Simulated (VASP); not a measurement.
Input of a VASP 6.6.1 run:

File INCAR:

```
SYSTEM = ScAl3N4
PREC = Accurate ; ENCUT = 600
EDIFF = 1E-7 ; ISMEAR = 0
SIGMA = 0.02 ; LREAL = .False.
LASPH = .True. ; NELM = 120
ALGO = Normal ; ISIF = 3
LWAVE = .False. ; LCHARG = .False.
GGA = PS ; IBRION = 2
NSW = 100 ; EDIFFG = -0.002
GGA_COMPAT = .False. ; NELMIN = 4
```

The input KPOINTS:

```
Automatic mesh
0
Gamma
  4 4 2
  0 0 0
```

POSCAR

```
ScAl3N4
1.0
    5.0744201230     -2.9249737649     -0.0110795855
   -3.3887825321     -0.0302087032     -4.2225063602
    3.4295863218      5.9307296402      0.0073316536
Sc Al N
2 6 8
Direct
    0.3280969842      0.0025564505     -0.0048576394
    0.9219030158      0.4974435495      0.1298576394
    0.8278577541     -0.0063502772      0.2562944627
    0.3357933175      0.0054186560      0.5030561535
    0.8365844668      0.0004166242      0.7417047380
    0.4134155332      0.4995833758      0.3832952620
    0.9142066825      0.4945813440      0.6219438465
    0.4221422459      0.5063502772      0.8687055373
    0.5679351883      0.5124689251      0.1303743940
    0.0873220558      0.4934194590      0.3911434238
    0.5909116611      0.5034898476      0.6237911759
    0.0845576249      0.4909697170      0.8573588990
    0.6820648117     -0.0124689251     -0.0053743940
    0.1654423751      0.0090302830      0.2676411010
    0.6590883389     -0.0034898476      0.5012088241
    0.1626779442      0.0065805410      0.7338565762
```

Potentials or basis: VASP PAW PBE potentials, release 64 (Sc_sv, Al, N).

Run with:

```bash
$ cat potpaw_PBE.64/Sc_sv/POTCAR potpaw_PBE.64/Al/POTCAR potpaw_PBE.64/N/POTCAR > POTCAR
$ mpirun -np 1 vasp_std > vasp.out
```

(1) What does it give for the relaxed volume?

(2) What does it give for the relaxed cell?

## Answers

(1) 10.61 Å³/atom.

(2) a = 5.852 Å, b = 5.415 Å, c = 6.860 Å, α = 108.62°, β = 89.92°, γ = 122.52°.

Caveat: the k points lie up to 0.49 Å⁻¹ apart in the final cell; the PAW data sets were made with another functional, which shifts forces and pressure a little.

The PBEsol cell relaxation behind this (16 atoms in its input) took 50 min of wall time on one MPI rank of virtual AMD Turin. The host was shared, so the time is rough.
